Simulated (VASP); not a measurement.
Wanted: the native input for a VASP 6.6.1 run.

```
Task                   : relaxation of cell and atoms
Functional             : PBE
Potentials or basis    : VASP PAW PBE potentials, release 64 (Tb_3, Si, F), 4f in core
Cutoff                 : 600 eV
k mesh                 : 6 × 6 × 10
Occupations            : gaussian, width 0.1 eV
Spin                   : no spin polarisation
Dipole correction      : no
Further INCAR settings : ALGO = Normal; EDIFF = 1e-07; IBRION = 2; EDIFFG = -0.01; NSW = 100; ISIF = 3
```

The structure of Tb3Si2F lies in POSCAR:

```
Tb3Si2F
1.0
    7.4501957212      0.0000000000      0.0000000000
   -3.7250978606      6.4520587578      0.0000000000
    0.0000000000      0.0000000000      3.7945526411
Tb Si F
3 2 1
Direct
    0.5000000000      0.0000000000      0.5000000000
    0.0000000000      0.5000000000      0.5000000000
    0.5000000000      0.5000000000      0.5000000000
    0.6666666667      0.3333333333      0.0000000000
    0.3333333333      0.6666666667      0.0000000000
    0.0000000000      0.0000000000      0.0000000000
```

The cell was generated, and may not be a known phase.

These files were run (other wordings do the same):

INCAR

```
SYSTEM = Tb3Si2F
PREC     = Accurate       ! precision mode
ENCUT    = 600            ! plane-wave cutoff, eV
EDIFF    = 1E-7           ! SCF threshold, eV
ISMEAR   = 0              ! smearing method
SIGMA    = 0.1            ! smearing width, eV
LREAL    = .FALSE.        ! projectors in reciprocal space
LASPH    = .TRUE.         ! aspherical terms in the spheres
NELM     = 200            ! most SCF steps
ALGO     = Normal         ! electronic algorithm
ISIF     = 3              ! what is computed and relaxed
LWAVE    = .FALSE.        ! write WAVECAR
LCHARG   = .FALSE.        ! write CHGCAR
GGA      = PE             ! functional
IBRION   = 2              ! ionic algorithm
NSW      = 100            ! ionic steps
EDIFFG   = -0.01          ! ionic threshold
GGA_COMPAT= .FALSE.      
NELMIN   = 4            
LMAXMIX  = 6              ! l up to which the mixer works
```

KPOINTS

```
regular mesh
0
G
  6 6 10
  0 0 0
```

Potentials or basis: VASP PAW PBE potentials, release 64 (Tb_3, Si, F), 4f in core.

Run with:

```sh
$ cat potpaw_PBE.64/Tb_3/POTCAR potpaw_PBE.64/Si/POTCAR potpaw_PBE.64/F/POTCAR > POTCAR
$ mpirun -np 1 vasp_std > vasp.out
```

It gave:

```
Relaxed volume                        : 30.48 Å³/atom
Relaxed cell                          : a = 7.472 Å, b = 7.472 Å, c = 3.782 Å, α = 90.00°, β = 90.00°, γ = 120.00°
Space group after relaxing (to 0.1 Å) : P6/mmm (No. 191)
Energy gained by relaxing             : 0.2 meV/atom
Ionic steps                           : 3
Pressure after relaxing               : 0.0 GPa
Band gap on the k mesh                : zero (bands 21 and 22 overlap by 0.03 eV)
```

Caveat: spin-orbit coupling is left out, which moves the levels of the heavy elements; the 4f electrons are frozen in the core, so they carry no moment and show no levels; the run has no spin polarisation.

Run time: 11 min on 1 thread of Intel(R) Xeon(R) Platinum 8259CL CPU @ 2.50GHz (Skylake/Cascade Lake), on a shared host, peak memory 0.48 GiB.
